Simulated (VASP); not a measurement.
## Ni3N4: single point with PBE

Crystal: Ni3N4.

```xyz
7
Lattice="3.9585 0.0000 0.0000 0.0000 3.9585 0.0000 0.0000 0.0000 3.9585" Properties=species:S:1:pos:R:3 pbc="T T T"
Ni    1.9793    1.9793    0.0000
Ni    0.0000    1.9793    1.9793
Ni    1.9793    0.0000    1.9793
N     1.9793    1.9793    1.9793
N     1.9793    0.0000    0.0000
N     0.0000    1.9793    0.0000
N     0.0000    0.0000    1.9793
```

The cell was built from a structure type or drawn by symmetry, and may not be a known phase.

```yaml
Program: VASP 6.6.1
Task: single point
Functional: PBE
Potentials_or_basis: VASP PAW PBE potentials, release 64 (Ni, N)
Cutoff: 520 eV
k_mesh: 10 × 10 × 10
Occupations: gaussian, width 0.1 eV
Spin: no spin polarisation
```

```yaml
Pressure: 0.2 GPa
Band_gap_on_the_k_mesh: zero (bands 25 and 26 overlap by 1.92 eV)
```

Levels at points of the mesh, in eV from the Fermi level:
```tsv
k point	band 21	band 22	band 23	band 24	band 25	band 26	band 27	band 28	band 29	band 30
(0.00, 0.00, 0.00)	-1.97	-1.97	-1.53	-1.53	-1.53	-0.91	-0.91	-0.21	0.08	0.08
(0.50, 0.00, 0.00)	-1.43	-1.11	-1.11	-0.77	-0.77	-0.63	0.37	0.37	0.40	0.67
(0.50, 0.50, 0.00)	-0.90	-0.61	-0.52	-0.50	-0.16	-0.16	0.28	0.49	2.95	2.95
(0.50, 0.50, 0.50)	-1.15	-1.15	-0.26	1.01	1.01	3.00	3.00	3.00	3.26	3.26
```

Wall time 73 s on 1 thread of Intel(R) Xeon(R) Platinum 8559C (Emerald Rapids), with other jobs on the host, peak memory 0.23 GiB.

Caveat: the run has no spin polarisation. With open d or f shells a metallic result of PBE can be an artefact of self-interaction; +U or a hybrid may open a gap.
